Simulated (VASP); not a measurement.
Write the native input for VASP 6.6.1 that does the following.

| Item | Value |
| --- | --- |
| Task | single point |
| Functional | PBE |
| Potentials or basis | VASP PAW PBE potentials, release 64 (Hf_pv, H, Cl) |
| Cutoff | 520 eV |
| k mesh | 2 × 2 × 2 |
| Occupations | gaussian, width 0.1 eV |
| Spin | no spin polarisation |
| Dipole correction | no |
| Further INCAR settings | ALGO = Normal; EDIFF = 1e-06; NBANDS = 43 |

The structure of HfHCl3 lies in POSCAR:

```
HfHCl3
1.0
   -1.8994532841      0.0000000000      5.7987063178
    7.3896612766      0.0000000000      0.1228686270
    0.0000000000      8.2644617781      0.0000000000
Hf H Cl
2 2 6
Direct
    0.7524596069      0.9844973874      0.8885910805
    0.2524596069      0.9844973874      0.1114089195
    0.0782228240      0.0681180076      0.9344794515
    0.5782228240      0.0681180076      0.0655205485
    0.7974276906      0.2902717378      0.7967343405
    0.7953105572      0.8215487185      0.6555240093
    0.3265793214      0.7855641487      0.8815857537
    0.2974276906      0.2902717378      0.2032656595
    0.2953105572      0.8215487185      0.3444759907
    0.8265793214      0.7855641487      0.1184142463
```

The input as run:

INCAR

```
PREC = Accurate ; ENCUT = 520
EDIFF = 1E-6 ; ISMEAR = 0
SIGMA = 0.1 ; LREAL = False
LASPH = True ; NELM = 80
ALGO = Normal ; ISIF = 2
LWAVE = False ; LCHARG = False
GGA = PE ; NBANDS = 43
```

KPOINTS

```
regular mesh
0
Gamma
  2 2 2
```

Potentials or basis: VASP PAW PBE potentials, release 64 (Hf_pv, H, Cl).

Launch:

```console
$ cat potpaw_PBE.64/Hf_pv/POTCAR potpaw_PBE.64/H/POTCAR potpaw_PBE.64/Cl/POTCAR > POTCAR
$ mpirun -np 1 vasp_std > vasp.out
```

Results of the run:

```yaml
Pressure: -0.3 GPa
Largest_force: 0.105 eV/Å
Band_gap_on_the_k_mesh: 3.83 eV
```

Caveat: the k points lie up to 0.54 Å⁻¹ apart; spin-orbit coupling is left out, which moves the levels of the heavy elements; this functional lacks dispersion, which binds layers or chains, so the pressure and a relaxed spacing across them are unreliable.

It took 4.2 min on 1 thread of Intel(R) Xeon(R) Platinum 8259CL CPU @ 2.50GHz (Skylake/Cascade Lake), with other jobs on the host, peak memory 0.44 GiB.
